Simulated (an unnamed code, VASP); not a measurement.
One calculation of Fe, two programs

File INCAR:

```
SYSTEM = Fe
PREC     = Accurate       ! precision mode
ENCUT    = 520            ! plane-wave cutoff, eV
EDIFF    = 1E-7           ! SCF threshold, eV
ISMEAR   = -1             ! smearing method
SIGMA    = 0.1            ! smearing width, eV
LREAL    = .FALSE.        ! projectors in reciprocal space
LASPH    = .TRUE.         ! aspherical terms in the spheres
NELM     = 100            ! most SCF steps
ALGO     = Normal         ! electronic algorithm
ISIF     = 2              ! what is computed and relaxed
LWAVE    = .FALSE.        ! write WAVECAR
LCHARG   = .FALSE.        ! write CHGCAR
NBANDS   = 10             ! bands
```

KPOINTS

```
Automatic mesh
0
G
  27 27 27
  0 0 0
```

Contents of POSCAR:

```
Fe
1.0
   -1.3675856508      1.3675856508      1.3675856508
    1.3675856508     -1.3675856508      1.3675856508
    1.3675856508      1.3675856508     -1.3675856508
Fe
1
Direct
    0.0000000000      0.0000000000      0.0000000000
```

Input for the unnamed code:

```yaml
crystal:
  lattice:
    - [-1.3675856508, 1.3675856508, 1.3675856508]
    - [1.3675856508, -1.3675856508, 1.3675856508]
    - [1.3675856508, 1.3675856508, -1.3675856508]
  atoms:
    - { symbol: Fe, position: [0.0, 0.0, 0.0] }
hamiltonian:
  xc: lda
  pseudopotentials:
    kind: paw
    paw:
      Fe: "pseudopotentials/Fe.paw"
basis:
  ecutwfc: 420
  fft_grid_basis: typed
kpoints:
  mp_grid: { grid: [27, 27, 27], shift: [0, 0, 0] }
magnetization:
  spin_polarized: false
scf:
  occupations: { method: fermi_dirac, width: 0.1 }
output:
  stress: true
```

Alike in both runs: task single point; functional LDA; k mesh 27 × 27 × 27; occupations fermi-dirac, width 0.1 eV; no spin polarisation.

|  | VASP | unnamed code |
| --- | --- | --- |
| version | VASP 6.6.1 | unnamed code |
| potentials or method | VASP PAW LDA potentials, release 64 (Fe), cutoff 520 eV | plane waves (420 eV) with PAW, scalar-relativistic |
| valence electrons in the cell | 8 | 16 |

VASP gave:

```
pressure (GPa) : -11.6
```

Task: Estimate the unnamed code's values.

Result: Pressure (GPa): -11.4.

LDA's correlation is that of Perdew and Zunger in VASP and of Perdew and Wang (1992) in the unnamed code. VASP's potentials hold 8 valence electrons a cell and the unnamed code's 16, so a difference there can come from the potentials and not from the codes.
